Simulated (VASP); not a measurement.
Write the native input for VASP 6.6.1 that does the following.

```
Task                   : single point
Functional             : LDA
Potentials or basis    : VASP PAW LDA potentials, release 64 (Te, Pt)
Cutoff                 : 500 eV
k mesh                 : 6 × 6 × 6
Occupations            : gaussian, width 0.1 eV
Spin                   : no spin polarisation
Dipole correction      : no
Further INCAR settings : ALGO = Normal; EDIFF = 1e-06; NBANDS = 24
```

The structure of TePt lies in POSCAR:

```
TePt
1.0
    1.9815661262      1.1440577364      6.6610334788
   -1.9815661262      1.1440577364      6.6610334788
    0.0000000000     -2.2881154728      6.6610334788
Te Pt
2 2
Direct
    0.5980000000      0.5980000000      0.5980000000
    0.4020000000      0.4020000000      0.4020000000
    0.8703333333      0.8703333333      0.8703333333
    0.1296666667      0.1296666667      0.1296666667
```

These files were run (other wordings do the same):

INCAR

```
PREC     = Accurate       # precision mode
ENCUT    = 500            # plane-wave cutoff, eV
EDIFF    = 1E-6           # SCF threshold, eV
ISMEAR   = 0              # smearing method
SIGMA    = 0.1            # smearing width, eV
LREAL    = F              # projectors in reciprocal space
LASPH    = T              # aspherical terms in the spheres
NELM     = 120            # most SCF steps
ALGO     = Normal         # electronic algorithm
ISIF     = 2              # what is computed and relaxed
LWAVE    = F              # write WAVECAR
LCHARG   = T              # write CHGCAR
LELF     = T              # ELF
LVHAR    = T            
NBANDS   = 24             # bands
GGA_COMPAT= F
```

KPOINTS

```
regular mesh
0
Gamma
  6 6 6
```

Potentials or basis: VASP PAW LDA potentials, release 64 (Te, Pt).

Run with:

```console
$ cat potpaw_LDA.64/Te/POTCAR potpaw_LDA.64/Pt/POTCAR > POTCAR
$ mpirun -np 1 vasp_std > vasp.out
```

Results of the run:

```json
{
  "Pressure": "-2.6 GPa",
  "Largest force": "0.226 eV/Å",
  "Band gap on the k mesh": "zero (bands 16 and 17 overlap by 2.40 eV)"
}
```

Caveat: spin-orbit coupling is left out, which moves the levels of the heavy elements.

It took 4.4 min on 1 thread of Intel(R) Xeon(R) Processor (Emerald Rapids), with other jobs on the host, peak memory 0.33 GiB.
